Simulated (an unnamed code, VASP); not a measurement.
# Two plane-wave programs on NiO

INCAR

```
SYSTEM = NiO
ALGO = Normal ; EDIFF = 1E-6
ENCUT = 520 ; GGA = PS
ISIF = 2 ; ISMEAR = 0
ISPIN = 2 ; LASPH = .True.
LCHARG = .False. ; LMAXMIX = 4
LORBIT = 11 ; LREAL = .False.
LWAVE = .False. ; MAGMOM = 1.14 0.2
NBANDS = 19 ; NELM = 150
PREC = Accurate ; SIGMA = 0.1
```

The input KPOINTS:

```
k-points
0
Gamma
  18 18 18
  0 0 0
```

Contents of POSCAR:

```
NiO
1.0
    0.0000000000      2.0859016414      2.0859016414
    2.0859016414      0.0000000000      2.0859016414
    2.0859016414      2.0859016414      0.0000000000
Ni O
1 1
Direct
    0.0000000000      0.0000000000      0.0000000000
    0.5000000000      0.5000000000      0.5000000000
```

Input for the unnamed code:

```yaml
crystal:
  lattice:
    - [0.0, 2.0859016414, 2.0859016414]
    - [2.0859016414, 0.0, 2.0859016414]
    - [2.0859016414, 2.0859016414, 0.0]
  atoms:
    - { symbol: Ni, position: [0.0, 0.0, 0.0], spin: 1.14 }
    - { symbol: O, position: [0.5, 0.5, 0.5], spin: 0.2 }
basis:
  ecutwfc: 420
kpoints:
  mp_grid: { grid: [18, 18, 18] }
hamiltonian:
  xc: pbesol
scf:
  occupations: { method: gaussian, width: 0.1 }
output:
  forces: true
  stress: true
  eigenvalues: true
  populations: true
magnetization:
  spin_polarized: true
```

Alike in both runs: task single point; functional PBEsol; k mesh 18 × 18 × 18; occupations gaussian, width 0.1 eV; collinear spin.

|  | VASP | unnamed code |
| --- | --- | --- |
| version | VASP 6.6.1 | unnamed code |
| potentials or method | VASP PAW PBE potentials, release 64 (Ni, O) | scalar-relativistic, plane waves, PAW |
| plane-wave cutoff (eV) | 520 | 420 |
| valence electrons in the cell | 16 | 24 |

The unnamed code gave:

```
gap on the k mesh at the Fermi level (eV)                     : none
pressure (GPa)                                                : -6.9
net moment per atom (μB)                                      : 0.74
size of the moment on the site where the two differ most (μB) : 1.20
```

Task: Which values does VASP return?

Result: gap on the k mesh at the Fermi level (eV): none; pressure (GPa): -7.4; net moment per atom (μB): 0.70; size of the moment on the site where the two differ most (μB): 1.16.

VASP's potentials were made for PBE, not for PBEsol. Site moments also hang on the region over which each program counts them. A gap of «none» marks a metal or a gap that the smearing closes. The functional is the same, so the differences come from potentials, cutoffs and numerics. VASP's potentials hold 16 valence electrons a cell and the unnamed code's 24, so a difference there can come from the potentials and not from the codes.

How long it took:

- unnamed code: 22 s of wall time on 1 thread of an Intel Xeon Platinum 8488C (Sapphire Rapids), started by `dft run input.yaml --threads 1 --pin off --max-ram 2560MiB --backend cpu --events-out ev --progress --plain --runs-dir out`.

Each time is that of a single run on a shared host, so it is rough. A time includes anything else that the run computed. The unnamed code was a development build. These times show the scale of the cost.
